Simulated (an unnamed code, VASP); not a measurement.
**One calculation of PtSe, two programs**

```
Pt Se
1.0
     0.00000    2.79841    2.79841
     5.59682    2.79841    2.79841
     5.59682    5.59682    0.00000
Pt Se
2 2
Direct
  0.50000 0.50000 0.00000
  0.50000 0.50000 0.50000
  0.00000 0.00000 0.00000
  0.00000 0.00000 0.50000
```

Alike in both runs: task single point; functional LDA; k mesh 6 × 6 × 6; occupations gaussian, width 0.05 eV; collinear spin; Hubbard terms Pt d U = 2.0 eV.

```csv
,VASP,unnamed code
version,VASP 6.6.1,unnamed code
potentials or method,"VASP PAW LDA potentials, release 64 (Pt, Se)","scalar-relativistic, plane waves, PAW"
plane-wave cutoff (eV),500,420
valence electrons in the cell,32,68
```

VASP gave:

```
gap on the k mesh at the Fermi level (eV) : none
pressure (GPa)                            : -21.6
```

Question: Which values does the unnamed code return?

Answer: gap on the k mesh at the Fermi level (eV): none; pressure (GPa): -20.9.

LDA's correlation is that of Perdew and Zunger in VASP and of Perdew and Wang (1992) in the unnamed code. The programs project onto different local orbitals, so the same U acts differently, and such runs can settle in different states. A gap of «none» marks a metal or a gap that the smearing closes. VASP's potentials hold 32 valence electrons a cell and the unnamed code's 68, so a difference there can come from the potentials and not from the codes. The unnamed code's warnings: filled band counts differ across k points, seeded moment not kept, specified occupation not kept, symmetry narrowed by occupation matrices.

Spin-orbit coupling is off throughout.

Cost of the runs:

|  | VASP | unnamed code |
| --- | --- | --- |
| wall time | not given | 36 s |
| run on | 1 core | 2 threads |
| processor | virtual AMD Turin | Arm Neoverse V2 |
| launch command | `mpirun -np 1 vasp_std > vasp.out` | `dft run input.yaml --threads 2 --pin off --max-ram 3072MiB --backend cpu --events-out ev --progress --plain --runs-dir out` |

Each time is that of a single run on a host shared with other jobs, which can slow it. A time includes anything else that the run computed. The unnamed code was a development build. These times show the scale of the cost.
